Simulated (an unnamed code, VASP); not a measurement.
SnO2 in VASP and in the unnamed code

```xyz
12
Lattice="0.0000 0.0000 -3.2007 -4.7598 0.0000 0.0000 0.0000 9.5201 -0.3201" Properties=species:S:1:pos:R:3 pbc="T T T"
Sn   -2.3799    1.9183   -1.6004
Sn   -2.3799    6.6784   -1.6004
Sn    0.0000    4.2983   -3.2007
Sn    0.0000    9.0584   -3.2007
O    -3.3040    0.9947    0.0000
O    -3.3040    5.7547    0.0000
O    -0.9241    0.4619   -1.6004
O    -0.9241    5.2220   -1.6004
O    -3.8358    3.3747   -1.6004
O    -3.8358    8.1347   -1.6004
O    -1.4558    2.8420   -3.2007
O    -1.4558    7.6020   -3.2007
```

Alike in both runs: task single point; functional r2SCAN; k mesh 8 × 6 × 3; occupations gaussian, width 0.05 eV; no spin polarisation.

|  | VASP | unnamed code |
| --- | --- | --- |
| version | VASP 6.6.1 | unnamed code |
| potentials or method | VASP PAW PBE potentials, release 64 (Sn_d, O) | scalar-relativistic, plane waves, PAW |
| plane-wave cutoff (eV) | 520 | 500 |
| valence electrons in the cell | 104 | 104 |

The unnamed code gave:

```
gap on the k mesh at the Fermi level (eV)                     : 1.78
least direct gap on the mesh (eV)                             : 1.78
pressure (GPa)                                                : 2.3
traceless stress, the component that is largest in VASP (GPa) : 4.92
rms of the force components (eV/Å)                            : 1.088
```

Question: Estimate VASP's values.

Answer: gap on the k mesh at the Fermi level (eV): 1.80; least direct gap on the mesh (eV): 1.80; pressure (GPa): 3.4; traceless stress, the component that is largest in VASP (GPa): 5.04; rms of the force components (eV/Å): 1.110.

VASP's potentials were made for PBE, not for r2SCAN. Atom by atom the forces differ by 0.027 eV/Å (rms over components). With one functional, cell and mesh, what is left measures potentials, basis and numerics.

Time and hardware:

|  | VASP | unnamed code |
| --- | --- | --- |
| wall time | not given | 31 s |
| run on | 4 cores (one MPI rank each) | 2 threads |
| processor | AMD EPYC 9755 | Intel Xeon 6975P-C (Granite Rapids) |
| launch command | `mpirun -np 4 vasp_std > vasp.out` | `dft run input.yaml --threads 2 --pin off --max-ram 5120MiB --backend cpu --events-out ev --progress --plain --runs-dir out` |

Each run was timed once on a host shared with other jobs, which can slow it. A time includes anything else that the run computed. The unnamed code was a development build.
